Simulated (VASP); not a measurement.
The system is MgSe.

```
CELL_PARAMETERS angstrom
4.60160 0.00000 0.00000
0.00000 4.60160 0.00000
0.00000 0.00000 5.00910
ATOMIC_POSITIONS crystal
Mg 0.00000 0.00000 0.00000
Mg 0.50000 0.50000 0.00000
Se 0.50000 0.00000 0.74725
Se 0.00000 0.50000 0.25275
```

This cell differs from its parent crystal: atoms taken out.

Base run:

```yaml
Program: VASP 6.6.1
Functional: PBE
Potentials_or_basis: VASP PAW PBE potentials, release 64 (Mg, Se)
Cutoff: 600 eV
k_mesh: 6 × 6 × 6
Occupations: gaussian, width 0.02 eV
Spin: no spin polarisation
```

Its results: band gap on the k mesh 2.23 eV; pressure -0.1 GPa.

The run is repeated on the same cell with these changes: functional from PBE to RPBE. What comes out?

Band gap on the k mesh 2.42 eV; pressure 1.4 GPa.

RPBE binds less tightly than PBE, so the same cell stands under more pressure.

Caveats: the PAW data sets were made with another functional, which shifts forces and pressure a little (at least some runs).

Wall times with 4 atoms in the input: PBE single point, 1.9 min; RPBE single point, 1.9 min. They ran on one MPI rank of Intel Xeon 8259CL. Launch command: `mpirun -np 1 vasp_std > vasp.out`. Each time covers all that its run computed. The hosts were shared, so the times are rough.
